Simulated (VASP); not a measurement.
A run of VASP 6.6.1 is set up as follows.

File INCAR:

```
SYSTEM = Fe
ALGO = Fast ; EDIFF = 1E-6
ENCUT = 520 ; GGA = PE
ISIF = 2 ; ISMEAR = 0
LASPH = .TRUE. ; LCHARG = .FALSE.
LREAL = .FALSE. ; LWAVE = .FALSE.
NBANDS = 15 ; NELM = 80
PREC = Accurate ; SIGMA = 0.1
```

Contents of KPOINTS:

```
k-points
0
G
  21 21 12
  0 0 0
```

POSCAR

```
Fe
1.0
    2.4606269722     -0.0000002952      0.0000000000
   -1.2303132305      2.1309656147      0.0000000000
    0.0000000000      0.0000000000      3.8899041311
Fe
2
Direct
    0.0000000000      0.0000000000      0.0000000000
    0.3333333333      0.6666666667      0.5000000000
```

Potentials or basis: VASP PAW PBE potentials, release 64 (Fe).

Launch:

```sh
$ cat potpaw_PBE.64/Fe/POTCAR > POTCAR
$ mpirun -np 1 vasp_std > vasp.out
```

Estimate the pressure.

-0.5 GPa.

Predict the band gap on the k mesh.

zero (bands 8 and 9 overlap by 1.87 eV).

Stress tensor (GPa, compression positive):
```
-0.42  0.00  0.00
 0.00 -0.42  0.00
 0.00  0.00 -0.59
```

Caveat: the run has no spin polarisation. Spin polarisation is off, so any magnetic state and its effect on volume and gap are missing.

The PBE single point behind this (2 atoms in its input) took 68 s of wall time on one MPI rank of Intel Xeon Platinum 8488C (Sapphire Rapids). The host was shared with other jobs, which can slow a run.
